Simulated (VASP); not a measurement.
Set up this calculation in VASP 6.6.1, as the native input.

```
Task                   : single point
Functional             : LDA
Potentials or basis    : VASP PAW LDA potentials, release 64 (Cu)
Cutoff                 : 520 eV
k mesh                 : 17 × 17 × 1
Occupations            : fermi-dirac, width 0.05 eV
Spin                   : no spin polarisation
Dipole correction      : yes
Further INCAR settings : ALGO = Normal; EDIFF = 1e-06; NBANDS = 24; NELMDL = -8
```

The structure of Cu lies in POSCAR:

```
Cu
1.0
    2.4873748555      0.0000000000      0.0000000000
   -1.2436874278      2.1541298136      0.0000000000
    0.0000000000      0.0000000000     20.0619000000
Cu
3
Direct
    0.1666666667      0.3333333333      0.4002530736
    0.5000000000      1.0000000000      0.5000000120
    0.8333333333      0.6666666667      0.5997469141
```

One way to write it, as run:

INCAR

```
SYSTEM = Cu
ALGO = Normal
DIPOL = 0.5 0.5 0.500
EDIFF = 1E-6
ENCUT = 520
GGA = CA
GGA_COMPAT = .False.
IDIPOL = 3
ISIF = 2
ISMEAR = -1
LASPH = .True.
LCHARG = .False.
LDIPOL = .True.
LREAL = .False.
LWAVE = .False.
NBANDS = 24
NELM = 120
NELMDL = -8
PREC = Accurate
SIGMA = 0.05
```

KPOINTS

```
k-points
0
Gamma
  17 17 1
  0 0 0
```

Potentials or basis: VASP PAW LDA potentials, release 64 (Cu).

The run is started by

```console
$ cat potpaw_LDA.64/Cu/POTCAR > POTCAR
$ mpirun -np 1 vasp_std > vasp.out
```

Results of the run:

```
Largest force          : 0.036 eV/Å
Band gap on the k mesh : zero (an odd number of electrons rules out a gap without spin polarisation)
```

Run time: 2.3 min on 1 thread of Intel(R) Xeon(R) Processor (Emerald Rapids) (shared host), peak memory 0.21 GiB.
